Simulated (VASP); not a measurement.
Here is a VASP 6.6.1 calculation.

The input INCAR:

```
SYSTEM = PrMo2
ALGO     = Normal         ! electronic algorithm
EDIFF    = 1E-7           ! SCF threshold, eV
EDIFFG   = -0.01          ! ionic threshold
ENCUT    = 500            ! plane-wave cutoff, eV
GGA      = PE             ! functional
GGA_COMPAT= .FALSE.      
IBRION   = 2              ! ionic algorithm
ISIF     = 3              ! what is computed and relaxed
ISMEAR   = 0              ! smearing method
KPAR     = 4            
LASPH    = .TRUE.         ! aspherical terms in the spheres
LCHARG   = .FALSE.        ! write CHGCAR
LMAXMIX  = 6              ! l up to which the mixer works
LREAL    = .FALSE.        ! projectors in reciprocal space
LWAVE    = .FALSE.        ! write WAVECAR
NELM     = 200            ! most SCF steps
NELMIN   = 4            
NSW      = 100            ! ionic steps
PREC     = Accurate       ! precision mode
SIGMA    = 0.1            ! smearing width, eV
```

File KPOINTS:

```
k-points
0
G
  20 20 20
  0 0 0
```

POSCAR

```
PrMo2
1.0
   -1.6459633028      1.6459633028      5.7876384497
    1.6459633028     -1.6459633028      5.7876384497
    1.6459633028      1.6459633028     -5.7876384497
Pr Mo
1 2
Direct
    0.0000000000      0.0000000000      0.0000000000
    0.3035051464      0.3035051464      0.0000000000
    0.6964948536      0.6964948536      0.0000000000
```

Potentials or basis: VASP PAW PBE potentials, release 64 (Pr_3, Mo_sv), 4f in core.

Run with:

```bash
$ cat potpaw_PBE.64/Pr_3/POTCAR potpaw_PBE.64/Mo_sv/POTCAR > POTCAR
$ mpirun -np 4 vasp_std > vasp.out
```

What does it give for the band gap on the k mesh?

Zero (an odd number of electrons rules out a gap without spin polarisation).

Final structure:
```
Pr Mo
1.0
    -1.64941    1.64941    5.76399
     1.64941   -1.64941    5.76399
     1.64941    1.64941   -5.76399
Pr Mo
1 2
Cartesian
  0.0000 0.0000 0.0000
  0.0000 0.0000 3.5109
  0.0000 0.0000 8.0170
```

Caveat: spin-orbit coupling is left out, which moves the levels of the heavy elements; the 4f electrons are frozen in the core, so they carry no moment and show no levels. Spin polarisation is off, so any magnetic state and its effect on volume and gap are missing.

Time and hardware: the PBE cell relaxation behind this (3 atoms in its input) took 27 min of wall time on 4 MPI ranks of Intel Xeon 6975P-C (Granite Rapids). The host was shared, so the time is rough.
